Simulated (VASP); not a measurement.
# Cr (P6_3/mmc) in VASP: a series of runs

Runs on Cr. Level: RPBE. Tasks: single point.

Program: VASP 6.6.1. These are calculated values, not measurements. Logs are shortened: lines on timing, memory, paths and dates and some standing lists are left out, and cuts for length are marked.

## (1) The cell of the first run

Symmetry: P6_3/mmc, No. 194, hexagonal system. The conventional cell has a = 2.507 Å, b = 2.507 Å, c = 4.478 Å, α = 90.00°, β = 90.00°, γ = 120.00°. Cr (site symmetry -6m2) has 12 Cr at 2.51 to 2.67 Å within 3.3 Å.

## (2) Single point, RPBE

The input, INCAR:

```
SYSTEM = Cr
PREC = Accurate ; ENCUT = 520
EDIFF = 1E-6 ; ISMEAR = -1
SIGMA = 0.1 ; LREAL = .False.
LASPH = .True. ; NELM = 100
ALGO = Normal ; ISIF = 2
LWAVE = .False. ; LCHARG = .True.
GGA = RP ; LELF = .True.
LVHAR = .True. ; NBANDS = 19
```

The input, KPOINTS:

```
Automatic mesh
0
Gamma
  14 14 8
  0 0 0
```

The input, POSCAR:

```
Cr
1.0
    2.5069034938      0.0000000000      0.0000000000
   -1.2534517469      2.1710421105      0.0000000000
    0.0000000000      0.0000000000      4.4782219299
Cr
2
Direct
    0.3333333333      0.6666666667      0.2500000000
    0.6666666667      0.3333333333      0.7500000000
```

Potentials or basis: VASP PAW PBE potentials, release 64 (Cr_pv).

Command:

```console
$ cat potpaw_PBE.64/Cr_pv/POTCAR > POTCAR
$ mpirun -np 1 vasp_std > vasp.out
```

OUTCAR:

```text
SYSTEM = Cr
   PREC = Accurate
   ENCUT = 520
   EDIFF = 1E-6
   ISMEAR = -1
   LREAL = .False.
   LASPH = .True.
   NELM = 100
   ISIF = 2
   GGA = RP

 ion  position               nearest neighbor table
   1  0.333  0.667  0.250-   2 2.67   2 2.67   2 2.67   2 2.67   2 2.67   2 2.67
   2  0.667  0.333  0.750-   1 2.67   1 2.67   1 2.67   1 2.67   1 2.67   1 2.67

  LATTYP: Found a hexagonal cell.
 ALAT       =     2.5069034938
 C/A-ratio  =     1.7863559331

  Lattice vectors:

 A1 = (   2.5069034938,   0.0000000000,   0.0000000000)
 A2 = (  -1.2534517469,   2.1710421105,   0.0000000000)
 A3 = (   0.0000000000,   0.0000000000,   4.4782219299)

Analysis of symmetry for initial positions (statically):
=====================================================================
 Subroutine PRICEL returns:
 Original cell was already a primitive cell.

 Routine SETGRP: Setting up the symmetry group for a
 hexagonal supercell.

 Subroutine GETGRP returns: Found 24 space group operations
 (whereof 12 operations were pure point group operations)
 out of a pool of 24 trial point group operations.

The static configuration has the point symmetry D_3d.
 The point group associated with its full space group is D_6h.

Analysis of symmetry for dynamics (positions and initial velocities):
=====================================================================
 Subroutine PRICEL returns:
 Original cell was already a primitive cell.

 Routine SETGRP: Setting up the symmetry group for a
 hexagonal supercell.

 Subroutine GETGRP returns: Found 24 space group operations
 (whereof 12 operations were pure point group operations)
 out of a pool of 24 trial point group operations.

The dynamic configuration has the point symmetry D_3d.
 The point group associated with its full space group is D_6h.

 Subroutine INISYM returns: Found 24 space group operations
 (whereof 12 operations are pure point group operations),
 and found     1 'primitive' translations

----------------------------------------------------------------------------------------

                                     Primitive cell

  volume of cell :      24.3731

  direct lattice vectors                    reciprocal lattice vectors
     2.506903494  0.000000000  0.000000000     0.398898483  0.230304146  0.000000000
    -1.253451747  2.171042111  0.000000000     0.000000000  0.460608293  0.000000000
     0.000000000  0.000000000  4.478221930     0.000000000  0.000000000  0.223302913
[... 74 lines left out ...]
 SYSTEM =  Cr
   PREC   = accura    normal or accurate (medium, high low for compatibility)
   ISTART =      0    job   : 0-new  1-cont  2-samecut
   ICHARG =      2    charge: 1-file 2-atom 10-const
   ISPIN  =      1    spin polarized calculation?
   LNONCOLLINEAR =      F non collinear calculations
   LSORBIT =      F    spin-orbit coupling
   LASPH  =      T    aspherical Exc in radial PAW
   ENCUT  =  520.0 eV  38.22 Ry    6.18 a.u.   4.66  4.66  8.33*2*pi/ulx,y,z
   NELM   =    100;   NELMIN=  2; NELMDL= -5     # of ELM steps
   EDIFF  = 0.1E-05   stopping-criterion for ELM
   LREAL  =      F    real-space projection
[... 7 lines left out ...]
   TEBEG  =    0.0;   TEEND  =   0.0 temperature during run
   PSTRESS=    0.0 pullay stress
   NELECT =      24.0000    total number of electrons
   NUPDOWN=      -1.0000    fix difference up-down
   EMIN   =  10.00;   EMAX   =-10.00  energy-range for DOS
   EFERMI =   0.00;   METHOD = LEGACY
   ISMEAR =    -1;   SIGMA  =   0.10  broadening in eV -4-tet -1-fermi 0-gaus
   EFERMI_NEDOS =   21; number of points for ismear=-14 and -15
   IALGO  =     38    algorithm
   IMIX   =      4    mixing-type and parameters
     AMIX     =   0.40;   BMIX     =  1.00
     AMIX_MAG =   1.60;   BMIX_MAG =  1.00
  volume/ion in A,a.u.               =      12.19        82.24
  Fermi-wavevector in a.u.,A,eV,Ry     =   1.628701  3.077799 36.091734  2.652668
  Thomas-Fermi vector in A             =   2.721289
   LORBIT       =      0    0 simple, 1 ext, 2 COOP (PROOUT), +10 PAW based schemes
   GGA     = RP    functional components
   LHFCALC =     F    Hartree Fock is set to
   AEXX    =    0.0000 exact exchange contribution
   IVDW    =     0    specifies the selected vdW correction
   LEPSILON=     F    determine dielectric tensor
   LRPA    =     F    only Hartree local field effects (RPA)
 non-spin polarized calculation
  energy-cutoff  :      520.00
  volume of cell :       24.37
 maximum number of plane-waves:       681
 NGX is ok and might be reduce to    20
   NGX =  9   NGY =  9   NGZ = 17

 number of electron      24.0000006 magnetization

 Free energy of the ion-electron system (eV)
  ---------------------------------------------------
  ext. energy  EPLUGINS =         0.00000000
  ---------------------------------------------------
  free energy    TOTEN  =       -17.23373186 eV

  energy without entropy =      -17.12581067  energy(sigma->0) =      -17.17977127

 E-fermi :  10.1943     XC(G=0): -13.2257

 val. band max:       10.1928592452   @ k =   0.2143   0.2143   0.2500
 cond. band min:      10.1964325336   @ k =   0.2857   0.2857   0.1250
 fundamental gap:      0.0035732884
 Fermi energy:        10.1943193685

 k-point     1 :       0.0000    0.0000    0.0000
  band No.  band energies     occupation
      1     -33.1109      2.00000
      2     -32.4975      2.00000
      3     -32.3475      2.00000
      4     -32.3474      2.00000
      5     -32.2882      2.00000
      6     -32.2882      2.00000
[... 505 lines left out ...]
      6     -32.6489      2.00000
[... 11 lines left out ...]
     18      17.6101      0.00000
     19      17.6683      0.00000

 [... further k-points ...]

------------------------ aborting loop because EDIFF is reached ----------------------------------------

  FORCE on cell =-STRESS in cart. coord.  units (eV):
  Direction    XX          YY          ZZ          XY          YZ          ZX
  --------------------------------------------------------------------------------------
  -------------------------------------------------------------------------------------
  Total       -0.0594285     -0.0594285     -0.0337128     -0.0000000      0.0000000      0.0000000
  in kB       -3.9065548     -3.9065548     -2.2161249     -0.0000000      0.0000000      0.0000000
  external PRESSURE =      -3.3430782 kB  Pullay stress =       0.0000000 kB

 VOLUME and BASIS-vectors are now :
 -----------------------------------------------------------------------------
  energy-cutoff  :      520.00
  volume of cell :       24.37
      direct lattice vectors                 reciprocal lattice vectors
     2.506903494  0.000000000  0.000000000     0.398898483  0.230304146  0.000000000
    -1.253451747  2.171042111  0.000000000     0.000000000  0.460608293  0.000000000
     0.000000000  0.000000000  4.478221930     0.000000000  0.000000000  0.223302913

 POSITION                                       TOTAL-FORCE (eV/Angst)
 -----------------------------------------------------------------------------------
     -0.00000      1.44736      1.11956         0.000000     -0.000000      0.000000
      1.25345      0.72368      3.35867        -0.000000      0.000000      0.000000
 -----------------------------------------------------------------------------------
    total drift:                               -0.000000      0.000000     -0.000000

  FREE ENERGIE OF THE ION-ELECTRON SYSTEM (eV)
  ---------------------------------------------------
  free  energy   TOTEN  =       -17.2337318636 eV

  energy  without entropy=      -17.1258106728  energy(sigma->0) =      -17.17977127
```

OSZICAR:

```text
N       E                     dE             d eps       ncg     rms          rms(c)
DAV:   1     0.241406222501E+03    0.24141E+03   -0.14467E+04  4560   0.157E+03
DAV:   2    -0.121761613589E+02   -0.25358E+03   -0.24850E+03  4638   0.439E+02
DAV:   3    -0.201764556082E+02   -0.80003E+01   -0.78740E+01  4764   0.926E+01
DAV:   4    -0.202857142965E+02   -0.10926E+00   -0.10917E+00  5813   0.100E+01
DAV:   5    -0.202881059799E+02   -0.23917E-02   -0.23855E-02  5051   0.149E+00    0.165E+01
DAV:   6    -0.172407224280E+02    0.30474E+01   -0.15141E+01  4809   0.445E+01    0.239E+00
DAV:   7    -0.172490824511E+02   -0.83600E-02   -0.62588E-01  5043   0.603E+00    0.135E+00
DAV:   8    -0.172354059990E+02    0.13676E-01   -0.42669E-02  5821   0.218E+00    0.395E-01
DAV:   9    -0.172343804078E+02    0.10256E-02   -0.20846E-02  4875   0.148E+00    0.221E-01
DAV:  10    -0.172337240859E+02    0.65632E-03   -0.34040E-03  4875   0.612E-01    0.644E-02
DAV:  11    -0.172337404344E+02   -0.16349E-04   -0.77805E-05  6811   0.615E-02    0.207E-02
DAV:  12    -0.172337318567E+02    0.85777E-05   -0.13650E-05  4996   0.417E-02    0.192E-03
DAV:  13    -0.172337318636E+02   -0.69108E-08   -0.30481E-07  3026   0.603E-03
   1 F= -.17233732E+02 E0= -.17179771E+02  d E =-.107921E+00
```

Run time: 36 s. Hardware: 1 thread of Intel Xeon Platinum 8375C at 2.90GHz (Ice Lake), shared host; peak memory 0.17 GiB.

What came out:

```
Free energy            : -17.2337 eV
Pressure               : -0.3 GPa
Band gap on the k mesh : zero (band 12 reaches 11.13 eV, above the bottom of band 13 at 9.88 eV)
```

Stress tensor (GPa, compression positive):
```
-0.39  0.00  0.00
 0.00 -0.39  0.00
 0.00  0.00 -0.22
```

Levels at points of the mesh, in eV from the Fermi level:
| k point | band 10 | band 11 | band 12 | band 13 | band 14 | band 15 |
| --- | --- | --- | --- | --- | --- | --- |
| (0.00, 0.00, 0.00) | -0.33 | -0.33 | -0.29 | -0.02 | -0.02 | 1.04 |
| (0.50, 0.00, 0.00) | -0.89 | -0.62 | -0.28 | -0.13 | 2.22 | 2.71 |
| (0.00, 0.00, 0.50) | -1.56 | -0.31 | -0.31 | -0.31 | -0.31 | 1.74 |
| (0.50, 0.00, 0.50) | -2.38 | 0.92 | 0.92 | 1.22 | 1.22 | 2.78 |

Caveat: the PAW data sets were made with another functional, which shifts forces and pressure a little; the run has no spin polarisation. Spin polarisation is off, so any magnetic state and its effect on volume and gap are missing.

## (3) Single point, RPBE (volume scaled by 0.88)

The input, INCAR:

```
SYSTEM = Cr
ALGO = Normal
EDIFF = 1E-6
ENCUT = 520
GGA = RP
ISIF = 2
ISMEAR = -1
LASPH = .True.
LCHARG = .True.
LELF = .True.
LREAL = .False.
LVHAR = .True.
LWAVE = .False.
NBANDS = 19
NELM = 60
PREC = Accurate
SIGMA = 0.1
```

The input, KPOINTS:

```
k-points
0
Gamma
  16 16 8
  0 0 0
```

The input, POSCAR:

```
Cr
1.0
    2.4023254360      0.0000000000      0.0000000000
   -1.2011627180      2.0804748557      0.0000000000
    0.0000000000      0.0000000000      4.2914082959
Cr
2
Direct
    0.3333333333      0.6666666667      0.2500000000
    0.6666666667      0.3333333333      0.7500000000
```

Potentials or basis: VASP PAW PBE potentials, release 64 (Cr_pv).

Command:

```console
$ cat potpaw_PBE.64/Cr_pv/POTCAR > POTCAR
$ mpirun -np 1 vasp_std > vasp.out
```

OUTCAR:

```text
SYSTEM = Cr
   EDIFF = 1E-6
   ENCUT = 520
   GGA = RP
   ISIF = 2
   ISMEAR = -1
   LASPH = .True.
   LREAL = .False.
   NELM = 60
   PREC = Accurate

 ion  position               nearest neighbor table
   1  0.333  0.667  0.250-   2 2.55   2 2.55   2 2.55   2 2.55   2 2.55   2 2.55
   2  0.667  0.333  0.750-   1 2.55   1 2.55   1 2.55   1 2.55   1 2.55   1 2.55

  LATTYP: Found a hexagonal cell.
 ALAT       =     2.4023254360
 C/A-ratio  =     1.7863559331

  Lattice vectors:

[... 717 lines left out ...]
------------------------ aborting loop because EDIFF is reached ----------------------------------------

  FORCE on cell =-STRESS in cart. coord.  units (eV):
  Direction    XX          YY          ZZ          XY          YZ          ZX
  --------------------------------------------------------------------------------------
  -------------------------------------------------------------------------------------
  Total        5.0444131      5.0444131      4.5520665      0.0000000     -0.0000000      0.0000000
  in kB      376.8140441    376.8140441    340.0361054      0.0000000     -0.0000000      0.0000000
  external PRESSURE =     364.5547312 kB  Pullay stress =       0.0000000 kB

 VOLUME and BASIS-vectors are now :
 -----------------------------------------------------------------------------
  energy-cutoff  :      520.00
  volume of cell :       21.45
      direct lattice vectors                 reciprocal lattice vectors
     2.402325436  0.000000000  0.000000000     0.416263336  0.240329749  0.000000000
    -1.201162718  2.080474856  0.000000000     0.000000000  0.480659498  0.000000000
     0.000000000  0.000000000  4.291408296     0.000000000  0.000000000  0.233023737

 POSITION                                       TOTAL-FORCE (eV/Angst)
 -----------------------------------------------------------------------------------
     -0.00000      1.38698      1.07285         0.000000     -0.000000      0.000000
      1.20116      0.69349      3.21856        -0.000000      0.000000      0.000000
 -----------------------------------------------------------------------------------
    total drift:                                0.000000     -0.000000      0.000000

  FREE ENERGIE OF THE ION-ELECTRON SYSTEM (eV)
  ---------------------------------------------------
  free  energy   TOTEN  =       -16.9363481293 eV

  energy  without entropy=      -16.8412491148  energy(sigma->0) =      -16.88879862
```

OSZICAR:

```text
N       E                     dE             d eps       ncg     rms          rms(c)
DAV:   1     0.237365293510E+03    0.23737E+03   -0.14582E+04  5732   0.163E+03
DAV:   2    -0.120239455801E+02   -0.24939E+03   -0.24403E+03  5774   0.440E+02
DAV:   3    -0.194368191953E+02   -0.74129E+01   -0.73297E+01  5946   0.914E+01
DAV:   4    -0.195373348845E+02   -0.10052E+00   -0.10039E+00  7828   0.953E+00
DAV:   5    -0.195388971659E+02   -0.15623E-02   -0.15573E-02  6135   0.117E+00    0.188E+01
DAV:   6    -0.169693181529E+02    0.25696E+01   -0.11278E+01  5910   0.392E+01    0.194E+00
DAV:   7    -0.169537052079E+02    0.15613E-01   -0.26445E-01  6356   0.377E+00    0.115E+00
DAV:   8    -0.169366327992E+02    0.17072E-01   -0.16529E-02  8059   0.138E+00    0.315E-01
DAV:   9    -0.169364518179E+02    0.18098E-03   -0.22042E-03  6463   0.457E-01    0.119E-01
DAV:  10    -0.169363596771E+02    0.92141E-04   -0.21603E-04  6691   0.151E-01    0.381E-02
DAV:  11    -0.169363495386E+02    0.10138E-04   -0.13398E-05  7109   0.352E-02    0.868E-03
DAV:  12    -0.169363483695E+02    0.11691E-05   -0.41334E-06  6034   0.229E-02    0.977E-04
DAV:  13    -0.169363481293E+02    0.24023E-06   -0.74943E-08  3639   0.289E-03
   1 F= -.16936348E+02 E0= -.16888799E+02  d E =-.950990E-01
```

stdout:

```text
POSCAR found type information on POSCAR Cr
 POSCAR found :  1 types and       2 ions
 scaLAPACK will be used
 -----------------------------------------------------------------------------
|                                                                             |
|                                                                             |
|     You enforced a specific xc type in the INCAR file but a different       |
|     I HOPE YOU KNOW WHAT YOU ARE DOING!                                     |
|                                                                             |
 -----------------------------------------------------------------------------

 LDA part: xc-table for (Slater+PW92), standard interpolation
 POSCAR, INCAR and KPOINTS ok, starting setup
 FFT: planning ... GRIDC
 FFT: planning ... GRID_SOFT
 FFT: planning ... GRID
 WAVECAR not read
 entering main loop
```

Wall time 34 s (1 thread of Intel Xeon Platinum 8375C at 2.90GHz (Ice Lake), shared host); peak memory 0.17 GiB.

What came out:

| Item | Value |
| --- | --- |
| Free energy | -16.9363 eV |
| Pressure | 36.5 GPa |
| Band gap on the k mesh | zero (band 12 reaches 13.08 eV, above the bottom of band 13 at 11.60 eV) |

Stress tensor (GPa, compression positive):
```
37.68  0.00  0.00
 0.00 37.68  0.00
 0.00  0.00 34.00
```

Levels at points of the mesh, in eV from the Fermi level:
```tsv
k point	band 8	band 9	band 10	band 11	band 12	band 13	band 14	band 15	band 16	band 17
(0.00, 0.00, 0.00)	-4.45	-1.41	-0.44	-0.44	-0.12	-0.05	-0.05	1.21	1.21	2.51
(0.50, 0.00, 0.00)	-3.93	-3.83	-1.08	-0.56	-0.31	-0.21	2.65	3.22	3.37	4.69
(0.00, 0.00, 0.50)	-5.84	-1.83	-1.83	-0.41	-0.41	-0.41	-0.41	2.06	2.06	2.06
(0.50, 0.00, 0.50)	-4.44	-2.86	-2.86	1.06	1.06	1.50	1.50	3.30	3.30	3.97
```

Caveat: the PAW data sets were made with another functional, which shifts forces and pressure a little; the run has no spin polarisation. Spin polarisation is off, so any magnetic state and its effect on volume and gap are missing.

## (4) Single point, RPBE (volume scaled by 0.92)

The input, INCAR:

```
SYSTEM = Cr
PREC = Accurate
ENCUT = 520
EDIFF = 1E-6
ISMEAR = -1
SIGMA = 0.1
LREAL = .FALSE.
LASPH = .TRUE.
NELM = 60
ALGO = Normal
ISIF = 2
LWAVE = .FALSE.
LCHARG = .FALSE.
GGA = RP
NBANDS = 19
```

The input, KPOINTS:

```
regular mesh
0
G
  16 16 8
  0 0 0
```

The input, POSCAR:

```
Cr
1.0
    2.4381863265      0.0000000000      0.0000000000
   -1.2190931632      2.1115312979      0.0000000000
    0.0000000000      0.0000000000      4.3554686103
Cr
2
Direct
    0.3333333333      0.6666666667      0.2500000000
    0.6666666667      0.3333333333      0.7500000000
```

Command:

```console
$ cat potpaw_PBE.64/Cr_pv/POTCAR > POTCAR
$ mpirun -np 1 vasp_std > vasp.out
```

It took 38 s on 1 thread of Intel Xeon Platinum 8375C at 2.90GHz (Ice Lake), shared host; peak memory 0.16 GiB.

The run converged. Its results:

- Free energy: -17.1119 eV
- Pressure: 21.6 GPa
- Band gap on the k mesh: zero (band 12 reaches 12.38 eV, above the bottom of band 13 at 10.98 eV)

Stress tensor (GPa, compression positive):
```
22.26  0.00  0.00
 0.00 22.26  0.00
 0.00  0.00 20.12
```

Levels at points of the mesh, in eV from the Fermi level:
| k point | band 8 | band 9 | band 10 | band 11 | band 12 | band 13 | band 14 | band 15 | band 16 | band 17 |
| --- | --- | --- | --- | --- | --- | --- | --- | --- | --- | --- |
| (0.00, 0.00, 0.00) | -4.28 | -1.32 | -0.40 | -0.40 | -0.19 | -0.04 | -0.04 | 1.15 | 1.15 | 2.37 |
| (0.50, 0.00, 0.00) | -3.69 | -3.67 | -1.01 | -0.59 | -0.30 | -0.18 | 2.50 | 3.04 | 3.17 | 4.41 |
| (0.00, 0.00, 0.50) | -5.76 | -1.73 | -1.73 | -0.37 | -0.37 | -0.37 | -0.37 | 1.94 | 1.94 | 1.94 |
| (0.50, 0.00, 0.50) | -4.21 | -2.68 | -2.68 | 1.01 | 1.01 | 1.40 | 1.40 | 3.11 | 3.11 | 3.73 |

Caveat: the PAW data sets were made with another functional, which shifts forces and pressure a little; the run has no spin polarisation. Spin polarisation is off, so any magnetic state and its effect on volume and gap are missing.

## (5) The runs side by side

```csv
cell,k mesh,gap on the mesh (eV),pressure (GPa)
"a = 2.507, b = 2.507, c = 4.478 Å, angles 90.0, 90.0, 120.0°, 2 atoms",14 × 14 × 8,none,-0.3
"a = 2.402, b = 2.402, c = 4.291 Å, angles 90.0, 90.0, 120.0°, 2 atoms",16 × 16 × 8,none,36.5
"a = 2.438, b = 2.438, c = 4.355 Å, angles 90.0, 90.0, 120.0°, 2 atoms",16 × 16 × 8,none,21.6
```

Alike in all rows: task single point; level RPBE; potentials or basis VASP PAW PBE potentials, release 64 (Cr_pv); no spin polarisation; cutoff (eV) 520; smearing fermi-dirac 0.1 eV.

Caveats: the PAW data sets were made with another functional, which shifts forces and pressure a little; the run has no spin polarisation.

Total energies depend on the potentials used, so only differences within one code and one set of settings carry meaning.
